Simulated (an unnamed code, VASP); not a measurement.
# CoSn7S16: VASP beside the unnamed code

```
Co Sn S
1.0
     7.15320    0.00000    0.00000
    -3.57660    6.19485    0.00000
     0.00000    0.00000   10.78600
Co Sn S
1 7 16
Direct
  0.00000 0.00000 0.00000
  0.00000 0.00000 0.50000
  0.00000 0.50000 0.00000
  0.00000 0.50000 0.50000
  0.50000 0.00000 0.00000
  0.50000 0.00000 0.50000
  0.50000 0.50000 0.00000
  0.50000 0.50000 0.50000
  0.33299 0.16650 0.36179
  0.30113 0.15056 0.87762
  0.33333 0.66667 0.35958
  0.33333 0.66667 0.86144
  0.83350 0.16650 0.36179
  0.84944 0.15056 0.87762
  0.83350 0.66701 0.36179
  0.84944 0.69887 0.87762
  0.15056 0.30113 0.12238
  0.16650 0.33299 0.63821
  0.15056 0.84944 0.12238
  0.16650 0.83350 0.63821
  0.66667 0.33333 0.13856
  0.66667 0.33333 0.64042
  0.69887 0.84944 0.12238
  0.66701 0.83350 0.63821
```

Alike in both runs: task single point; functional PBEsol; k mesh 3 × 3 × 2; occupations gaussian, width 0.05 eV; no spin polarisation.

|  | VASP | unnamed code |
| --- | --- | --- |
| version | VASP 6.6.1 | unnamed code |
| potentials or method | VASP PAW PBE potentials, release 64 (Co, Sn_d, S) | scalar-relativistic, plane waves, PAW |
| plane-wave cutoff (eV) | 600 | 420 |
| valence electrons in the cell | 203 | 211 |

|  | VASP | unnamed code | unnamed code less VASP |
| --- | --- | --- | --- |
| gap on the k mesh at the Fermi level (eV) | none | none | - |
| pressure (GPa) | 3.2 | 3.3 | +0.03 |
| traceless stress, the component that is largest in VASP (GPa) | -1.48 | -1.52 | -0.042 |
| rms of the force components (eV/Å) | 0.058 | 0.060 | +0.0015 |

VASP's potentials were made for PBE, not for PBEsol. Atom by atom the forces differ by 0.003 eV/Å (rms over components). A gap of «none» marks a metal or a gap that the smearing closes. VASP's potentials hold 203 valence electrons a cell and the unnamed code's 211, so a difference there can come from the potentials and not from the codes.

Run times:

- unnamed code: 6.1 s of wall time on 8 threads of an Arm Neoverse V1, started by `dft run input.yaml --threads 8 --pin off --max-ram 16384MiB --backend cpu --events-out ev --progress --plain --runs-dir out`.

Each time is that of a single run on a shared host, so it is rough. A time includes anything else that the run computed. The unnamed code was a development build. These times show the scale of the cost.
